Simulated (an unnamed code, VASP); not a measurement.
# Two plane-wave programs on CdS

POSCAR

```
CdS
1.0
   -0.0436500000      2.9100000000      2.9100000000
    2.8663500000      0.0000000000      2.8663500000
    2.9100000000      2.9100000000     -0.0436500000
Cd S
1 1
Direct
    0.0000000000      0.0000000000      0.0000000000
    0.7500000000      0.7500000000      0.7500000000
```

File INCAR.step1:

```
SYSTEM = CdS
PREC = Accurate
ENCUT = 520
ISMEAR = 0
SIGMA = 0.05
LREAL = .FALSE.
LASPH = .TRUE.
NELM = 80
NBANDS = 16
GGA = PE
ALGO = Normal
EDIFF = 1E-4
LWAVE = .TRUE.
LCHARG = .FALSE.
```

Contents of INCAR.step2:

```
SYSTEM = CdS
PREC = Accurate
ENCUT = 520
EDIFF = 1E-7
ISMEAR = 0
SIGMA = 0.05
LREAL = .FALSE.
LASPH = .TRUE.
NELM = 80
ALGO = Normal
ISIF = 2
LWAVE = .FALSE.
LCHARG = .TRUE.
METAGGA = R2SCAN
LMIXTAU = .TRUE.
LELF = .TRUE.
LVHAR = .TRUE.
NBANDS = 16
ISTART = 1
```

KPOINTS

```
Automatic mesh
0
G
  8 8 8
  0 0 0
```

Input for the unnamed code:

```yaml
crystal:
  lattice:
    - [-0.04365, 2.91, 2.91]
    - [2.86635, 0.0, 2.86635]
    - [2.91, 2.91, -0.04365]
  atoms:
    - { symbol: Cd, position: [0.0, 0.0, 0.0] }
    - { symbol: S, position: [0.75, 0.75, 0.75] }
basis:
  ecutwfc: 500
kpoints:
  mp_grid: { grid: [8, 8, 8] }
hamiltonian:
  xc: r2scan
scf:
  occupations: { method: gaussian, width: 0.05 }
output:
  forces: true
  stress: true
  eigenvalues: true
```

Change from the starting cell: strain -0.0300 x Voigt [0, 0, 0, 0, 1, 0], atoms carried along.

Alike in both runs: task single point; functional r2SCAN; k mesh 8 × 8 × 8; occupations gaussian, width 0.05 eV; no spin polarisation.

```csv
,VASP,unnamed code
version,VASP 6.6.1,unnamed code
potentials or method,"VASP PAW PBE potentials, release 64 (Cd, S)","scalar-relativistic, plane waves, PAW"
plane-wave cutoff (eV),520,500
valence electrons in the cell,18,26
```

```csv
,VASP,unnamed code,unnamed code less VASP
gap on the k mesh at the Fermi level (eV),1.55,1.56,+0.004
least direct gap on the mesh (eV),1.55,1.56,+0.004
pressure (GPa),2.4,2.0,-0.35
"traceless stress, the component that is largest in VASP (GPa)",1.77,1.74,-0.036
rms of the force components (eV/Å),0.132,0.129,-0.0039
```

VASP's potentials were made for PBE, not for r2SCAN. Atom by atom the forces differ by 0.004 eV/Å (rms over components). The functional is the same, so the differences come from potentials, cutoffs and numerics. VASP's potentials hold 18 valence electrons a cell and the unnamed code's 26, so a difference there can come from the potentials and not from the codes.

Time and hardware:

- unnamed code: 19 s of wall time on 1 thread of an Arm Neoverse V1, started by `dft run input.yaml --threads 1 --pin off --max-ram 2560MiB --backend cpu --events-out ev --progress --plain --runs-dir out`.

Each time is that of a single run on a shared host, so it is rough. A run may also have computed things that aren't shown. The unnamed code was a development build.
